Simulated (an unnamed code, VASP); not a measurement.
## Two plane-wave programs on C32NO

```
C N O
1.0
     9.86400    0.00000    0.00000
    -4.93200    8.54247    0.00000
     0.00000    0.00000   11.00000
C N O
32 1 1
Direct
  0.99692 0.99602 0.08585
  0.16358 0.07936 0.08584
  0.99688 0.24600 0.08517
  0.16361 0.32939 0.08535
  0.99695 0.49609 0.08558
  0.16356 0.57937 0.08561
  0.99692 0.74605 0.08590
  0.16358 0.82937 0.08590
  0.24691 0.99603 0.08590
  0.41358 0.07938 0.08588
  0.24692 0.24605 0.08567
  0.41360 0.32939 0.08584
  0.24692 0.49610 0.08554
  0.41356 0.57939 0.08576
  0.24689 0.74602 0.08583
  0.41356 0.82937 0.08588
  0.49689 0.99603 0.08589
  0.66355 0.07937 0.08582
  0.49692 0.24606 0.08588
  0.66357 0.32939 0.08585
  0.49692 0.49606 0.08584
  0.66358 0.57939 0.08590
  0.49690 0.74605 0.08588
  0.66356 0.82938 0.08590
  0.74688 0.99603 0.08583
  0.91358 0.07939 0.08564
  0.74690 0.24606 0.08570
  0.91356 0.32940 0.08545
  0.74692 0.49606 0.08586
  0.91360 0.57939 0.08581
  0.74691 0.74605 0.08591
  0.91359 0.82937 0.08592
  0.06791 0.37407 0.33412
  0.03014 0.26334 0.39040
```

Alike in both runs: functional LDA; k mesh 1 × 1 × 1; occupations fermi-dirac, width 0.05 eV; collinear spin.

The unnamed code relaxed the structure, and its values are those at the end. VASP's run is a single point on that final structure, the one shown.

|  | VASP | unnamed code |
| --- | --- | --- |
| version | VASP 6.6.1 | unnamed code |
| potentials or method | VASP PAW LDA potentials, release 64 (C_h, N_h, O_h) | scalar-relativistic, plane waves, PAW |
| plane-wave cutoff (eV) | 1000 | 420 |
| valence electrons in the cell | 139 | 139 |

```tsv
	VASP	unnamed code	unnamed code less VASP
rms of the force components (eV/Å)	0.063	0.000	-0.0630
net moment per atom (μB)	0.03	0.03	0.000
size of the moment on the site where the two differ most (μB)	0.30	0.24	-0.065
```

LDA's correlation is that of Perdew and Zunger in VASP and of Perdew and Wang (1992) in the unnamed code. Site moments also hang on the region over which each program counts them. The unnamed code's warnings: open shared shell at semilocal close, xc potential rough in thin density.

Time and hardware:

|  | unnamed code | VASP |
| --- | --- | --- |
| wall time | 6.7 min | not given |
| run on | 2 threads | 1 core |
| processor | Arm Neoverse N1 | Intel Xeon Platinum 8259CL (Skylake/Cascade Lake) |
| launch command | `dft run input.yaml --threads 2 --pin off --max-ram 5120MiB --backend cpu --events-out ev --progress --plain --runs-dir out` | `mpirun -np 1 vasp_gam > vasp.out` |

Each time is that of a single run on a host shared with other jobs, which can slow it. The unnamed code's time covers its whole relaxation, of 21 steps. The unnamed code was a development build. These times show the scale of the cost.
